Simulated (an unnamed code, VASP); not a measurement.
## Two plane-wave programs on Si3N4

File INCAR:

```
PREC     = Accurate       # precision mode
ENCUT    = 520            # plane-wave cutoff, eV
EDIFF    = 1E-8           # SCF threshold, eV
ISMEAR   = 0              # smearing method
SIGMA    = 0.01           # smearing width, eV
LREAL    = F              # projectors in reciprocal space
LASPH    = T              # aspherical terms in the spheres
NELM     = 80             # most SCF steps
ALGO     = Normal         # electronic algorithm
ISIF     = 2              # what is computed and relaxed
LWAVE    = F              # write WAVECAR
LCHARG   = F              # write CHGCAR
GGA      = PS             # functional
LEFG     = T            
NBANDS   = 45             # bands
```

The input KPOINTS:

```
Automatic mesh
0
Gamma
  6 6 8
```

POSCAR

```
Si3N4
1.0
    7.6246472123      0.0000000000      0.0000000000
   -3.8123236062      6.6031381808      0.0000000000
    0.0000000000      0.0000000000      2.9104789358
Si N
6 8
Direct
    0.7675713979      0.1739465955      0.2500000000
    0.5936248024      0.7675713979      0.7500000000
    0.8260534045      0.5936248024      0.2500000000
    0.2324286021      0.8260534045      0.7500000000
    0.4063751976      0.2324286021      0.2500000000
    0.1739465955      0.4063751976      0.7500000000
    0.0296263419      0.3299987760      0.2500000000
    0.6996275659      0.0296263419      0.7500000000
    0.6700012240      0.6996275659      0.2500000000
    0.9703736581      0.6700012240      0.7500000000
    0.3003724341      0.9703736581      0.2500000000
    0.3299987760      0.3003724341      0.7500000000
    0.6666666667      0.3333333333      0.2500000000
    0.3333333333      0.6666666667      0.7500000000
```

Input for the unnamed code:

```yaml
crystal:
  lattice:
    - [7.6246472077, 0.0, 0.0]
    - [-3.8123236039, 6.6031381768, 0.0]
    - [0.0, 0.0, 2.910478935]
  atoms:
    - { symbol: Si, position: [0.7675713973, 0.1739465952, 0.25] }
    - { symbol: Si, position: [0.5936248021, 0.7675713973, 0.75] }
    - { symbol: Si, position: [0.8260534048, 0.5936248021, 0.25] }
    - { symbol: Si, position: [0.2324286027, 0.8260534048, 0.75] }
    - { symbol: Si, position: [0.4063751979, 0.2324286027, 0.25] }
    - { symbol: Si, position: [0.1739465952, 0.4063751979, 0.75] }
    - { symbol: "N", position: [0.0296263416, 0.3299987759, 0.25] }
    - { symbol: "N", position: [0.6996275657, 0.0296263416, 0.75] }
    - { symbol: "N", position: [0.6700012241, 0.6996275657, 0.25] }
    - { symbol: "N", position: [0.9703736584, 0.6700012241, 0.75] }
    - { symbol: "N", position: [0.3003724343, 0.9703736584, 0.25] }
    - { symbol: "N", position: [0.3299987759, 0.3003724343, 0.75] }
    - { symbol: "N", position: [0.6666666667, 0.3333333333, 0.25] }
    - { symbol: "N", position: [0.3333333333, 0.6666666667, 0.75] }
basis:
  ecutwfc: 420
kpoints:
  mp_grid: { grid: [6, 6, 8] }
hamiltonian:
  xc: pbesol
scf:
  occupations: { method: fixed }
output:
  forces: true
  stress: true
  eigenvalues: true
  efg: {}
checkpoint:
  read: start.run
  write: ck
  compress: false
  write_wavefunctions: false
  write_every: 100000
```

Alike in both runs: task electric field gradients; functional PBEsol; k mesh 6 × 6 × 8; no spin polarisation.

|  | VASP | unnamed code |
| --- | --- | --- |
| version | VASP 6.6.1 | unnamed code |
| potentials or method | VASP PAW PBE potentials, release 64 (Si, N) | scalar-relativistic, plane waves, PAW |
| plane-wave cutoff (eV) | 520 | 420 |
| occupations | gaussian, width 0.01 eV | fixed |
| valence electrons in the cell | 64 | 64 |

VASP gave:

* gap on the k mesh at the Fermi level (eV): 4.19
* least direct gap on the mesh (eV): 4.38
* pressure (GPa): 0.2
* size of Vzz on the site where it differs most (V/Å²): 44.0

Problem. Estimate the unnamed code's values.

Solution. gap on the k mesh at the Fermi level (eV): 4.20; least direct gap on the mesh (eV): 4.39; pressure (GPa): 0.0; size of Vzz on the site where it differs most (V/Å²): 47.2.

VASP's potentials were made for PBE, not for PBEsol.

Cost of the runs:

- unnamed code: 9.4 s of wall time on 4 threads of an AMD EPYC (Zen 3), started by `dft run input.yaml --threads 4 --pin off --max-ram 10240MiB --backend cpu --events-out ev --progress --plain --runs-dir out`.

Each run was timed once on a host shared with other jobs, which can slow it. A time includes anything else that the run computed. The unnamed code was a development build. These times show the scale of the cost.
